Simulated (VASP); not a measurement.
# GaP (F-43m) in VASP: notebook

The runs below take GaP through single point, with PBE.

Program: VASP 6.6.1. These are calculated values, not measurements. Logs are shortened: lines on timing, memory, paths and dates and some standing lists are left out, and cuts for length are marked.

**The experiment to reproduce.**

“Stacking defects in GaP nanowires: Electronic structure and optical properties”, 2018, arxiv:1810.01194 quotes, for a bulk crystal of GaP at 10 K: band gap 2.34 eV (indirect).

The runs below are set against these values where they give the same quantity.

## 1. The cell of the first run

The structure is cubic, space group F-43m (No. 216). Conventional cell: a = 5.506 Å, b = 5.506 Å, c = 5.506 Å, α = 90.00°, β = 90.00°, γ = 90.00°. Within 3.1 Å of Ga (site symmetry -43m) lie 4 P at 2.38 Å. P (site symmetry -43m) has 4 Ga at 2.38 Å within 3.1 Å.

## 2. Single point, PBE

INCAR

```
PREC     = Accurate       # precision mode
ENCUT    = 500            # plane-wave cutoff, eV
EDIFF    = 1E-6           # SCF threshold, eV
ISMEAR   = 0              # smearing method
SIGMA    = 0.02           # smearing width, eV
LREAL    = False          # projectors in reciprocal space
LASPH    = True           # aspherical terms in the spheres
NELM     = 120            # most SCF steps
ALGO     = Normal         # electronic algorithm
ISIF     = 2              # what is computed and relaxed
LWAVE    = False          # write WAVECAR
LCHARG   = False          # write CHGCAR
GGA      = PE             # functional
NBANDS   = 16             # bands
GGA_COMPAT= False
```

KPOINTS

```
regular mesh
0
Gamma
  8 8 8
```

POSCAR

```
GaP
1.0
    0.0000000000      2.7527919388      2.7527919388
    2.7527919388      0.0000000000      2.7527919388
    2.7527919388      2.7527919388      0.0000000000
Ga P
1 1
Direct
    0.0000000000      0.0000000000      0.0000000000
    0.7500000000      0.7500000000      0.7500000000
```

Potentials or basis: VASP PAW PBE potentials, release 64 (Ga_d, P).

Started as:

```bash
cat potpaw_PBE.64/Ga_d/POTCAR potpaw_PBE.64/P/POTCAR > POTCAR
mpirun -np 1 vasp_std > vasp.out
```

OUTCAR:

```text
PREC = Accurate
   ENCUT = 500
   EDIFF = 1E-6
   ISMEAR = 0
   LREAL = False
   LASPH = True
   NELM = 120
   ISIF = 2
   GGA = PE

 ion  position               nearest neighbor table
   1  0.000  0.000  0.000-   2 2.38   2 2.38   2 2.38   2 2.38
   2  0.750  0.750  0.750-   1 2.38   1 2.38   1 2.38   1 2.38

  LATTYP: Found a face centered cubic cell.
 ALAT       =     5.5055838776

  Lattice vectors:

 A1 = (   0.0000000000,   2.7527919388,   2.7527919388)
 A2 = (   2.7527919388,   0.0000000000,   2.7527919388)
 A3 = (   2.7527919388,   2.7527919388,   0.0000000000)

Analysis of symmetry for initial positions (statically):
=====================================================================
 Subroutine PRICEL returns:
 Original cell was already a primitive cell.

 Routine SETGRP: Setting up the symmetry group for a
 face centered cubic supercell.

 Subroutine GETGRP returns: Found 24 space group operations
 (whereof 24 operations were pure point group operations)
 out of a pool of 48 trial point group operations.

The static configuration has the point symmetry T_d .

Analysis of symmetry for dynamics (positions and initial velocities):
=====================================================================
 Subroutine PRICEL returns:
 Original cell was already a primitive cell.

 Routine SETGRP: Setting up the symmetry group for a
 face centered cubic supercell.

 Subroutine GETGRP returns: Found 24 space group operations
 (whereof 24 operations were pure point group operations)
 out of a pool of 48 trial point group operations.

The dynamic configuration has the point symmetry T_d .

 Subroutine INISYM returns: Found 24 space group operations
 (whereof 24 operations are pure point group operations),
 and found     1 'primitive' translations

----------------------------------------------------------------------------------------

                                     Primitive cell

  volume of cell :      41.7206

  direct lattice vectors                    reciprocal lattice vectors
     0.000000000  2.752791939  2.752791939    -0.181633778  0.181633778  0.181633778
     2.752791939  0.000000000  2.752791939     0.181633778 -0.181633778  0.181633778
     2.752791939  2.752791939  0.000000000     0.181633778  0.181633778 -0.181633778

  length of vectors
     3.893035694  3.893035694  3.893035694     0.314598932  0.314598932  0.314598932

  position of ions in fractional coordinates (direct lattice)
     0.000000000  0.000000000  0.000000000
     0.750000000  0.750000000  0.750000000

  ion indices of the primitive-cell ions
   primitive index   ion index
                 1           1
                 2           2

----------------------------------------------------------------------------------------

 KPOINTS: regular mesh

Automatic generation of k-mesh.
 Grid dimensions read from file:
 generate k-points for:    8    8    8

 Generating k-lattice:

  Cartesian coordinates                     Fractional coordinates (reciprocal lattice)
    -0.022704222  0.022704222  0.022704222     0.125000000  0.000000000  0.000000000
     0.022704222 -0.022704222  0.022704222     0.000000000  0.125000000  0.000000000
     0.022704222  0.022704222 -0.022704222     0.000000000  0.000000000  0.125000000

  Length of vectors
     0.039324866  0.039324866  0.039324866

  Shift w.r.t. Gamma in fractional coordinates (k-lattice)
     0.000000000  0.000000000  0.000000000

 Subroutine IBZKPT returns following result:
 ===========================================

 Found     29 irreducible k-points:

 Following reciprocal coordinates:
            Coordinates               Weight
  0.000000  0.000000  0.000000      1.000000
  0.125000  0.000000  0.000000      8.000000
  0.250000  0.000000  0.000000      8.000000
  0.375000  0.000000  0.000000      8.000000
  0.500000  0.000000  0.000000      4.000000
  0.125000  0.125000  0.000000      6.000000
[... 16 lines left out ...]
  0.500000  0.250000  0.125000     48.000000
 -0.375000  0.250000  0.125000     24.000000
 [... further k-points ...]
   k-points           NKPTS =     29   k-points in BZ     NKDIM =     29   number of bands    NBANDS=     16
   number of dos      NEDOS =    301   number of ions     NIONS =      2
   total plane-waves  NPLWV =  21952
   dimension x,y,z NGX =    28 NGY =   28 NGZ =   28
   dimension x,y,z NGXF=    56 NGYF=   56 NGZF=   56
   ions per type =               1   1
   NGX,Y,Z   is equivalent  to a cutoff of  11.96, 11.96, 11.96 a.u.
   NGXF,Y,Z  is equivalent  to a cutoff of  23.91, 23.91, 23.91 a.u.
 SYSTEM =  unknown system
   PREC   = accura    normal or accurate (medium, high low for compatibility)
   ISTART =      0    job   : 0-new  1-cont  2-samecut
   ICHARG =      2    charge: 1-file 2-atom 10-const
   ISPIN  =      1    spin polarized calculation?
   LNONCOLLINEAR =      F non collinear calculations
   LSORBIT =      F    spin-orbit coupling
   LASPH  =      T    aspherical Exc in radial PAW
   ENCUT  =  500.0 eV  36.75 Ry    6.06 a.u.   7.10  7.10  7.10*2*pi/ulx,y,z
   NELM   =    120;   NELMIN=  2; NELMDL= -5     # of ELM steps
   EDIFF  = 0.1E-05   stopping-criterion for ELM
   LREAL  =      F    real-space projection
   EDIFFG = 0.1E-04   stopping-criterion for IOM
   NSW    =      0    number of steps for IOM
   IBRION =     -1    ionic relax: 0-MD 1-quasi-New 2-CG
   NFREE  =      0    steps in history (QN), initial steepest desc. (CG)
   ISIF   =      2    stress and relaxation
   ISYM   =      2    0-nonsym 1-usesym 2-fastsym
   POTIM  = 0.5000    time-step for ionic-motion
   TEBEG  =    0.0;   TEEND  =   0.0 temperature during run
   PSTRESS=    0.0 pullay stress
   NELECT =      18.0000    total number of electrons
   NUPDOWN=      -1.0000    fix difference up-down
   EMIN   =  10.00;   EMAX   =-10.00  energy-range for DOS
   EFERMI =   0.00;   METHOD = LEGACY
   ISMEAR =     0;   SIGMA  =   0.02  broadening in eV -4-tet -1-fermi 0-gaus
   EFERMI_NEDOS =   21; number of points for ismear=-14 and -15
   IALGO  =     38    algorithm
   IMIX   =      4    mixing-type and parameters
     AMIX     =   0.40;   BMIX     =  1.00
     AMIX_MAG =   1.60;   BMIX_MAG =  1.00
  volume/ion in A,a.u.               =      20.86       140.77
  Fermi-wavevector in a.u.,A,eV,Ry     =   1.237036  2.337659 20.820419  1.530258
  Thomas-Fermi vector in A             =   2.371620
   LORBIT       =      0    0 simple, 1 ext, 2 COOP (PROOUT), +10 PAW based schemes
   GGA     = PE    functional components
   LHFCALC =     F    Hartree Fock is set to
   AEXX    =    0.0000 exact exchange contribution
   IVDW    =     0    specifies the selected vdW correction
   LEPSILON=     F    determine dielectric tensor
   LRPA    =     F    only Hartree local field effects (RPA)
 non-spin polarized calculation
 Gauss-broadening in eV      SIGMA  =   0.02
  energy-cutoff  :      500.00
  volume of cell :       41.72
 maximum number of plane-waves:      1068
   NGX = 15   NGY = 15   NGZ = 15

 number of electron      18.0000009 magnetization

 Free energy of the ion-electron system (eV)
  ---------------------------------------------------
  ext. energy  EPLUGINS =         0.00000000
  ---------------------------------------------------
  free energy    TOTEN  =        -9.12546061 eV

  energy without entropy =       -9.12546061  energy(sigma->0) =       -9.12546061

 E-fermi :   4.5065     XC(G=0):  -9.6962

 val. band max:        4.3492665499   @ k =   0.0000   0.0000   0.0000
 cond. band min:       5.9270091425   @ k =   0.0000   0.0000   0.0000
 fundamental gap:      1.5777425926
 Fermi energy:         4.5065347661

 k-point     1 :       0.0000    0.0000    0.0000
  band No.  band energies     occupation
      1     -10.1540      2.00000
      2     -10.1540      2.00000
      3     -10.1540      2.00000
      4     -10.0633      2.00000
      5     -10.0633      2.00000
      6      -7.9197      2.00000
[... 8 lines left out ...]
     15      14.0945      0.00000
     16      14.0945      0.00000

 k-point     2 :       0.1250    0.0000    0.0000
  band No.  band energies     occupation
      1     -10.1658      2.00000
      2     -10.1498      2.00000
      3     -10.1498      2.00000
      4     -10.0633      2.00000
      5     -10.0633      2.00000
      6      -7.7253      2.00000
[... 8 lines left out ...]
     15      13.4888      0.00000
     16      13.9083      0.00000

 k-point     3 :       0.2500    0.0000    0.0000
  band No.  band energies     occupation
      1     -10.1922      2.00000
      2     -10.1407      2.00000
      3     -10.1407      2.00000
      4     -10.0621      2.00000
      5     -10.0621      2.00000
      6      -7.1749      2.00000
[... 8 lines left out ...]
     15      13.3047      0.00000
     16      14.1952      0.00000

 k-point     4 :       0.3750    0.0000    0.0000
  band No.  band energies     occupation
      1     -10.2164      2.00000
      2     -10.1337      2.00000
      3     -10.1337      2.00000
      4     -10.0587      2.00000
      5     -10.0587      2.00000
      6      -6.4119      2.00000
[... 8 lines left out ...]
     15      14.4603      0.00000
     16      14.4603      0.00000

 k-point     5 :       0.5000    0.0000    0.0000
  band No.  band energies     occupation
      1     -10.2260      2.00000
      2     -10.1316      2.00000
      3     -10.1316      2.00000
      4     -10.0566      2.00000
      5     -10.0566      2.00000
      6      -5.9512      2.00000
[... 8 lines left out ...]
     15      15.9386      0.00000
     16      15.9386      0.00000

 k-point     6 :       0.1250    0.1250    0.0000
  band No.  band energies     occupation
      1     -10.1737      2.00000
      2     -10.1458      2.00000
      3     -10.1458      2.00000
      4     -10.0669      2.00000
      5     -10.0604      2.00000
      6      -7.6607      2.00000
[... 8 lines left out ...]
     15      14.2621      0.00000
     16      14.3357      0.00000
[... 267 lines left out ...]
 k-point    21 :       0.5000    0.5000    0.0000
  band No.  band energies     occupation
      1     -10.2601      2.00000
      2     -10.0952      2.00000
      3     -10.0952      2.00000
      4     -10.0947      2.00000
      5     -10.0436      2.00000
      6      -5.0923      2.00000
[... 8 lines left out ...]
     15      16.6799      0.00000
     16      17.2148      0.00000

 k-point    22 :       0.3750    0.2500    0.1250
  band No.  band energies     occupation
      1     -10.2135      2.00000
      2     -10.1299      2.00000
      3     -10.1263      2.00000
      4     -10.0727      2.00000
      5     -10.0551      2.00000
      6      -6.7061      2.00000
[... 8 lines left out ...]
     15      15.3517      0.00000
     16      16.5784      0.00000

 k-point    23 :       0.5000    0.2500    0.1250
  band No.  band energies     occupation
      1     -10.2274      2.00000
      2     -10.1265      2.00000
      3     -10.1181      2.00000
      4     -10.0708      2.00000
      5     -10.0551      2.00000
      6      -5.9887      2.00000
[... 8 lines left out ...]
     15      15.7293      0.00000
     16      17.0469      0.00000

 k-point    24 :      -0.3750    0.2500    0.1250
  band No.  band energies     occupation
      1     -10.2325      2.00000
      2     -10.1260      2.00000
      3     -10.1151      2.00000
      4     -10.0676      2.00000
      5     -10.0566      2.00000
      6      -5.5625      2.00000
[... 8 lines left out ...]
     15      16.2433      0.00000
     16      16.6847      0.00000

 [... further k-points ...]

------------------------ aborting loop because EDIFF is reached ----------------------------------------

  FORCE on cell =-STRESS in cart. coord.  units (eV):
  Direction    XX          YY          ZZ          XY          YZ          ZX
  --------------------------------------------------------------------------------------
  -------------------------------------------------------------------------------------
  Total       -0.0150707     -0.0150707     -0.0150707     -0.0000000     -0.0000000      0.0000000
  in kB       -0.5787548     -0.5787548     -0.5787548     -0.0000000     -0.0000000      0.0000000
  external PRESSURE =      -0.5787548 kB  Pullay stress =       0.0000000 kB

 VOLUME and BASIS-vectors are now :
 -----------------------------------------------------------------------------
  energy-cutoff  :      500.00
  volume of cell :       41.72
      direct lattice vectors                 reciprocal lattice vectors
     0.000000000  2.752791939  2.752791939    -0.181633778  0.181633778  0.181633778
     2.752791939  0.000000000  2.752791939     0.181633778 -0.181633778  0.181633778
     2.752791939  2.752791939  0.000000000     0.181633778  0.181633778 -0.181633778

 POSITION                                       TOTAL-FORCE (eV/Angst)
 -----------------------------------------------------------------------------------
      0.00000      0.00000      0.00000         0.000000      0.000000      0.000000
      4.12919      4.12919      4.12919        -0.000000     -0.000000     -0.000000
 -----------------------------------------------------------------------------------
    total drift:                               -0.000001     -0.000001     -0.000001

  FREE ENERGIE OF THE ION-ELECTRON SYSTEM (eV)
  ---------------------------------------------------
  free  energy   TOTEN  =        -9.1254606077 eV

  energy  without entropy=       -9.1254606077  energy(sigma->0) =       -9.12546061
```

Wall time 31 s (1 thread of Intel Xeon 8259CL, shared host); peak memory 0.16 GiB.

What came out:

```
Free energy            : -9.1255 eV
Pressure               : -0.1 GPa
Band gap on the k mesh : 1.58 eV
```

## 3. Single point, PBE, collinear spin, zero start

INCAR

```
SYSTEM = GaP
PREC = Accurate
ENCUT = 500
EDIFF = 1E-6
ISMEAR = 0
SIGMA = 0.05
LREAL = .False.
LASPH = .True.
NELM = 200
ALGO = Normal
ISIF = 2
LWAVE = .False.
LCHARG = .False.
ISPIN = 2
MAGMOM = 0 0
LORBIT = 11
GGA = PE
NBANDS = 20
GGA_COMPAT = .False.
```

KPOINTS

```
regular mesh
0
Gamma
  10 10 10
  0 0 0
```

POSCAR is that of step 2.

Potentials or basis: VASP PAW PBE potentials, release 64 (Ga_d, P).

Started as:

```bash
cat potpaw_PBE.64/Ga_d/POTCAR potpaw_PBE.64/P/POTCAR > POTCAR
mpirun -np 1 vasp_std > vasp.out
```

Wall time 2 min (1 thread of Intel Xeon 8259CL, shared host); peak memory 0.21 GiB.

The run converged. Its results:

```yaml
Free_energy: -9.1275 eV
Pressure: -0.1 GPa
Band_gap_on_the_k_mesh: 1.58 eV
Net_moment: 0.00 μB per cell
Valence_electrons_inside_the_program's_atomic_spheres: Ga 11.68; P 2.53
```

Levels at points of the mesh, in eV from the valence-band top:
Spin up:
```csv
k point,band 7,band 8,band 9,band 10,band 11,band 12
"(0.00, 0.00, 0.00)",0.00,0.00,0.00,1.58,3.90,3.90
"(0.50, 0.00, 0.00)",-6.46,-1.07,-1.07,1.58,4.73,4.73
"(0.50, 0.50, 0.00)",-6.61,-2.58,-2.58,1.72,1.85,10.37
```
Spin down:
```
           k point  band 7  band 8  band 9  band 10  band 11  band 12
(0.00, 0.00, 0.00)    0.00    0.00    0.00     1.58     3.90     3.90
(0.50, 0.00, 0.00)   -6.46   -1.07   -1.07     1.58     4.73     4.73
(0.50, 0.50, 0.00)   -6.61   -2.58   -2.58     1.72     1.85    10.37
```

## 4. Comparison with measurements

Step 2. A measured gap of GaP is 2.34 eV (indirect; 10 K; quoted in “Stacking defects in GaP nanowires: Electronic structure and optical properties”, 2018, arxiv:1810.01194); the calculated 1.58 eV misses it by -0.76 eV. Spin-orbit coupling on Ga is left out. The value is that of PBE on a finite k mesh, which can miss the band edges, without temperature or zero-point motion. Semilocal functionals fall short of measured gaps as a rule.

Step 3. Against the measured gap of GaP, 2.34 eV (indirect; 10 K; quoted in “Stacking defects in GaP nanowires: Electronic structure and optical properties”, 2018, arxiv:1810.01194), the calculated 1.58 eV is off by -0.76 eV. Spin-orbit coupling on Ga is left out. The value is that of PBE on a finite k mesh, which can miss the band edges, without temperature or zero-point motion. Semilocal functionals fall short of measured gaps as a rule.
